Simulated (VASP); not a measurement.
Set up this calculation in VASP 6.6.1, as the native input.

```
Task                   : single point
Functional             : PBE
Potentials or basis    : VASP PAW PBE potentials, release 64 (Cs_sv)
Cutoff                 : 400 eV
k mesh                 : 4 × 4 × 4
Occupations            : gaussian, width 0.1 eV
Spin                   : no spin polarisation
Dipole correction      : no
Further INCAR settings : ALGO = Normal; EDIFF = 1e-06; NBANDS = 16
```

The structure of Cs lies in POSCAR:

```
Cs
1.0
    0.0000000000      5.3151780000      5.3151780000
    5.3151780000      0.0000000000      5.3151780000
    5.3151780000      5.3151780000      0.0000000000
Cs
2
Direct
    0.7500000000      0.7500000000      0.7500000000
    0.2500000000      0.2500000000      0.2500000000
```

The input as run:

INCAR

```
SYSTEM = Cs
  PREC = Accurate
  ENCUT = 400
  EDIFF = 1E-6
  ISMEAR = 0
  SIGMA = 0.1
  LREAL = .FALSE.
  LASPH = .TRUE.
  NELM = 120
  ALGO = Normal
  ISIF = 2
  LWAVE = .FALSE.
  LCHARG = .FALSE.
  GGA = PE
  NBANDS = 16
  GGA_COMPAT = .FALSE.
```

KPOINTS

```
Automatic mesh
0
G
  4 4 4
  0 0 0
```

Potentials or basis: VASP PAW PBE potentials, release 64 (Cs_sv).

Command:

```bash
$ cat potpaw_PBE.64/Cs_sv/POTCAR > POTCAR
$ mpirun -np 1 vasp_std > vasp.out
```

Results of the run:

The pressure is -0.2 GPa. The band gap on the k mesh is zero (band 9 reaches 0.15 eV, above the bottom of band 10 at -0.35 eV).

Caveat: spin-orbit coupling is left out, which moves the levels of the heavy elements.

It took 12 s on 1 thread of Intel(R) Xeon(R) 6975P-C (Granite Rapids), with other jobs on the host, peak memory 0.31 GiB.
